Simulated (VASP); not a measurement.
Write the native input for VASP 6.6.1 that does the following.

- Task: single point
- Functional: PBE
- Potentials or basis: VASP PAW PBE potentials, release 64 (Au)
- Cutoff: 500 eV
- k mesh: 16 × 16 × 16
- Occupations: gaussian, width 0.1 eV
- Spin: no spin polarisation
- Dipole correction: no
- Further INCAR settings: ALGO = Normal; EDIFF = 1e-06; NBANDS = 12

The structure of Au lies in POSCAR:

```
Au
1.0
    2.7483489901      0.0000000000      0.0000000000
    0.0000000000      2.7483489901      0.0000000000
    0.0000000000      0.0000000000      2.7483489901
Au
1
Direct
    0.0000000000      0.0000000000      0.0000000000
```

This isn't the form of Au at room conditions, which is fcc.

The input as run:

INCAR

```
PREC = Accurate ; ENCUT = 500
EDIFF = 1E-6 ; ISMEAR = 0
SIGMA = 0.1 ; LREAL = F
LASPH = T ; NELM = 120
ALGO = Normal ; ISIF = 2
LWAVE = F ; LCHARG = F
GGA = PE ; NBANDS = 12
GGA_COMPAT = F
```

KPOINTS

```
regular mesh
0
Gamma
  16 16 16
```

Potentials or basis: VASP PAW PBE potentials, release 64 (Au).

Command:

```sh
$ cat potpaw_PBE.64/Au/POTCAR > POTCAR
$ mpirun -np 1 vasp_std > vasp.out
```

It gave:

The pressure is -0.2 GPa and the band gap on the k mesh is zero (an odd number of electrons rules out a gap without spin polarisation).

Caveat: spin-orbit coupling is left out, which moves the levels of the heavy elements.

Run time: 38 s on 1 thread of Intel Xeon 8481C, on a shared host, peak memory 0.15 GiB.
